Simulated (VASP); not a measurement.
# BaTe in VASP: a series of runs, part 2 of 2

VASP 6.6.1. Earlier steps stand in the parts before.

## 4. Relaxation of shape and atoms at fixed volume, PBE (40.60 Å³/atom)

File INCAR:

```
SYSTEM = BaTe
ALGO     = Normal         ! electronic algorithm
EDIFF    = 1E-6           ! SCF threshold, eV
EDIFFG   = -0.01          ! ionic threshold
ENCUT    = 600            ! plane-wave cutoff, eV
GGA      = PE             ! functional
IBRION   = 2              ! ionic algorithm
ISIF     = 4              ! what is computed and relaxed
ISMEAR   = 0              ! smearing method
LASPH    = .True.         ! aspherical terms in the spheres
LCHARG   = .False.        ! write CHGCAR
LREAL    = .False.        ! projectors in reciprocal space
LWAVE    = .False.        ! write WAVECAR
NELM     = 100            ! most SCF steps
NSW      = 50             ! ionic steps
PREC     = Accurate       ! precision mode
SIGMA    = 0.02           ! smearing width, eV
```

File KPOINTS:

```
k-points
0
Gamma
  6 6 4
  0 0 0
```

File POSCAR:

```
BaTe
1.0
    4.7356434817      0.0000000000      0.0000000000
   -2.3678217408      4.1011875585      0.0000000000
    0.0000000000      0.0000000000      8.3614812179
Ba Te
2 2
Direct
    0.0000000000      0.0000000000      0.0000000000
    0.0000000000      0.0000000000      0.5000000000
    0.3333333333      0.6666666667      0.7500000000
    0.6666666667      0.3333333333      0.2500000000
```

Potentials or basis: VASP PAW PBE potentials, release 64 (Ba_sv, Te).

Launch:

```console
$ cat potpaw_PBE.64/Ba_sv/POTCAR potpaw_PBE.64/Te/POTCAR > POTCAR
$ mpirun -np 1 vasp_std > vasp.out
```

OUTCAR:

```text
SYSTEM = BaTe
   EDIFF = 1E-6
   EDIFFG = -0.01
   ENCUT = 600
   GGA = PE
   IBRION = 2
   ISIF = 4
   ISMEAR = 0
   LASPH = .True.
   LREAL = .False.
   NELM = 100
   NSW = 50
   PREC = Accurate

 ion  position               nearest neighbor table
   1  0.000  0.000  0.000-   3 3.44   4 3.44   4 3.44   3 3.44   4 3.44   3 3.44   2 4.18   2 4.18

   2  0.000  0.000  0.500-   3 3.44   4 3.44   4 3.44   3 3.44   4 3.44   3 3.44   1 4.18   1 4.18

   3  0.333  0.667  0.750-   1 3.44   2 3.44   1 3.44   2 3.44   1 3.44   2 3.44
   4  0.667  0.333  0.250-   1 3.44   2 3.44   1 3.44   2 3.44   1 3.44   2 3.44

  LATTYP: Found a hexagonal cell.
 ALAT       =     4.7356434817
 C/A-ratio  =     1.7656483750

  Lattice vectors:
[... 189 lines left out ...]
  --------------------------------------------------------------------------------------
  -------------------------------------------------------------------------------------
  Total        3.6387330      3.6387330      3.9320426      0.0000000      0.0000000      0.0000000
  in kB       35.8995436     35.8995436     38.7933198      0.0000000      0.0000000      0.0000000
  external PRESSURE =      36.8641357 kB  Pullay stress =       0.0000000 kB
[... 63 lines left out ...]
--------------------------------------- Ionic step        3  -------------------------------------------

 number of electron      32.0000000 magnetization

 Free energy of the ion-electron system (eV)
  ---------------------------------------------------
  ext. energy  EPLUGINS =         0.00000000
  ---------------------------------------------------
  free energy    TOTEN  =       -16.77733250 eV

  energy without entropy =      -16.77733250  energy(sigma->0) =      -16.77733250

 E-fermi :   2.9136     XC(G=0):  -8.4501

 val. band max:        2.7857441374   @ k =   0.0000   0.0000   0.0000
 cond. band min:       4.2729313728   @ k =   0.5000   0.0000   0.0000
 fundamental gap:      1.4871872354
 Fermi energy:         2.9135642306

 k-point     1 :       0.0000    0.0000    0.0000
  band No.  band energies     occupation
      1     -24.3455      2.00000
      2     -24.3115      2.00000
      3     -10.1735      2.00000
      4      -9.5137      2.00000
      5      -9.5137      2.00000
      6      -9.4493      2.00000
[... 503 lines left out ...]
  FREE ENERGIE OF THE ION-ELECTRON SYSTEM (eV)
  ---------------------------------------------------
  free  energy   TOTEN  =       -16.7773324995 eV

  energy  without entropy=      -16.7773324995  energy(sigma->0) =      -16.77733250

 reached required accuracy - stopping structural energy minimisation
```

CONTCAR:

```text
BaTe
   1.00000000000000
     4.7236040278566067    0.0000000000054767    0.0000000000000000
    -2.3618020138736875    4.0907610856364691    0.0000000000000000
    -0.0000000000000000    0.0000000000000000    8.4041587821772392
  Ba              Te
     2     2
Direct
     0.0000000000000000    1.0000000000000000    1.0000000000000000
     0.0000000000000000    1.0000000000000000    0.5000000000000000
     0.3333333332999970    0.6666666667000030    0.7500000000000000
     0.6666666667000030    0.3333333332999970    0.2500000000000000

  0.00000000E+00  0.00000000E+00  0.00000000E+00
  0.00000000E+00  0.00000000E+00  0.00000000E+00
  0.00000000E+00  0.00000000E+00  0.00000000E+00
  0.00000000E+00  0.00000000E+00  0.00000000E+00
```

Wall time 2.9 min (1 thread of Intel Xeon Platinum 8488C (Sapphire Rapids), shared host); peak memory 0.37 GiB.

What came out:

```yaml
Free_energy: -16.7773 eV
Energy_gained_by_relaxing: 0.2 meV/atom
Ionic_steps: 3
Pressure_after_relaxing: 3.7 GPa
Band_gap_on_the_k_mesh: 1.49 eV (least direct gap 1.52 eV)
```

Step by step:
```
step  energy change (eV)  largest force (eV/Å)  pressure (GPa)  volume (Å³)
   1              0.0000                0.0000            3.69       162.39
   2             -0.0005                0.0000            3.67       162.39
   3             -0.0007                0.0000            3.66       162.39
```

Final structure:
```
Ba Te
1.0
     4.72360    0.00000    0.00000
    -2.36180    4.09076    0.00000
     0.00000    0.00000    8.40416
Ba Te
2 2
Direct
  0.00000 0.00000 0.00000
  0.00000 0.00000 0.50000
  0.33333 0.66667 0.75000
  0.66667 0.33333 0.25000
```

Caveat: spin-orbit coupling is left out, which moves the levels of the heavy elements. A k mesh can miss the band edges.

## 5. Relaxation of shape and atoms at fixed volume, PBE (41.94 Å³/atom)

File INCAR:

```
  ALGO = Normal
  EDIFF = 1E-6
  EDIFFG = -0.01
  ENCUT = 600
  GGA = PE
  IBRION = 2
  ISIF = 4
  ISMEAR = 0
  LASPH = T
  LCHARG = F
  LREAL = F
  LWAVE = F
  NELM = 80
  NSW = 50
  PREC = Accurate
  SIGMA = 0.02
```

File KPOINTS:

```
k-points
0
Gamma
  6 6 4
```

File POSCAR:

```
BaTe
1.0
    4.7978643161      0.0000000000      0.0000000000
   -2.3989321580      4.1550723816      0.0000000000
    0.0000000000      0.0000000000      8.4145666553
Ba Te
2 2
Direct
    0.0000000000      0.0000000000      0.0000000000
    0.0000000000      0.0000000000      0.5000000000
    0.3333333333      0.6666666667      0.7500000000
    0.6666666667      0.3333333333      0.2500000000
```

Launch:

```console
$ cat potpaw_PBE.64/Ba_sv/POTCAR potpaw_PBE.64/Te/POTCAR > POTCAR
$ mpirun -np 1 vasp_std > vasp.out
```

Wall time 3.3 min (1 thread of Intel Xeon Platinum 8488C (Sapphire Rapids), shared host); peak memory 0.37 GiB.

It converged, with:

| Property | Result |
| --- | --- |
| Free energy | -16.8776 eV |
| Energy gained by relaxing | 0.3 meV/atom |
| Ionic steps | 3 |
| Pressure after relaxing | 2.4 GPa |
| Band gap on the k mesh | 1.56 eV (least direct gap 1.59 eV) |

Step by step:
```
step  energy change (eV)  largest force (eV/Å)  pressure (GPa)  volume (Å³)
   1              0.0000                0.0000            2.40       167.75
   2             -0.0009                0.0000            2.38       167.75
   3             -0.0012                0.0000            2.37       167.75
```

Final structure:
```xyz
4
Lattice="4.7826 0.0000 0.0000 -2.3913 4.1418 0.0000 0.0000 0.0000 8.4685" Properties=species:S:1:pos:R:3 pbc="T T T"
Ba   -2.3913    4.1418    0.0000
Ba   -2.3913    4.1418    4.2342
Te    0.0000    2.7612    6.3513
Te    2.3913    1.3806    2.1171
```

Levels at points of the mesh, in eV from the valence-band top:
| k point | band 13 | band 14 | band 15 | band 16 | band 17 | band 18 | band 19 | band 20 |
| --- | --- | --- | --- | --- | --- | --- | --- | --- |
| (0.00, 0.00, 0.00) | -1.07 | -0.28 | 0.00 | 0.00 | 1.59 | 2.96 | 3.04 | 3.04 |
| (0.50, 0.00, 0.00) | -1.23 | -1.13 | -0.78 | -0.37 | 1.56 | 2.90 | 4.50 | 4.72 |
| (0.00, 0.00, 0.50) | -0.63 | -0.63 | -0.63 | -0.63 | 2.97 | 2.97 | 3.58 | 3.58 |
| (0.50, 0.00, 0.50) | -1.10 | -1.10 | -0.83 | -0.83 | 2.39 | 2.39 | 4.27 | 4.27 |

Caveat: spin-orbit coupling is left out, which moves the levels of the heavy elements.

## 6. Summary

| task | cell | k mesh | cutoff (eV) | smearing | gap on the mesh (eV) | pressure (GPa) |
| --- | --- | --- | --- | --- | --- | --- |
| single point | a = 4.905, b = 8.485, c = 8.599 Å, 8 atoms, atomic positions A | 4 × 2 × 2 | 520 | gaussian 0.1 eV | 1.67 | 0.3 |
| relaxation of shape and atoms at fixed volume | relaxed from a = 4.676, b = 4.676, c = 8.294 Å, angles 90.0, 90.0, 120.0°, 4 atoms, atomic positions B | 6 × 6 × 4 | 600 | gaussian 0.02 eV | 1.41 | 5.2 |
| relaxation of shape and atoms at fixed volume | relaxed from a = 4.736, b = 4.736, c = 8.361 Å, angles 90.0, 90.0, 120.0°, 4 atoms, atomic positions B | 6 × 6 × 4 | 600 | gaussian 0.02 eV | 1.49 | 3.7 |
| relaxation of shape and atoms at fixed volume | relaxed from a = 4.798, b = 4.798, c = 8.415 Å, angles 90.0, 90.0, 120.0°, 4 atoms, atomic positions B | 6 × 6 × 4 | 600 | gaussian 0.02 eV | 1.56 | 2.4 |

Alike in all rows: level PBE; potentials or basis VASP PAW PBE potentials, release 64 (Ba_sv, Te); no spin polarisation.

Caveats: spin-orbit coupling is left out, which moves the levels of the heavy elements.

Absolute energies hang on the potentials; compare differences alone.
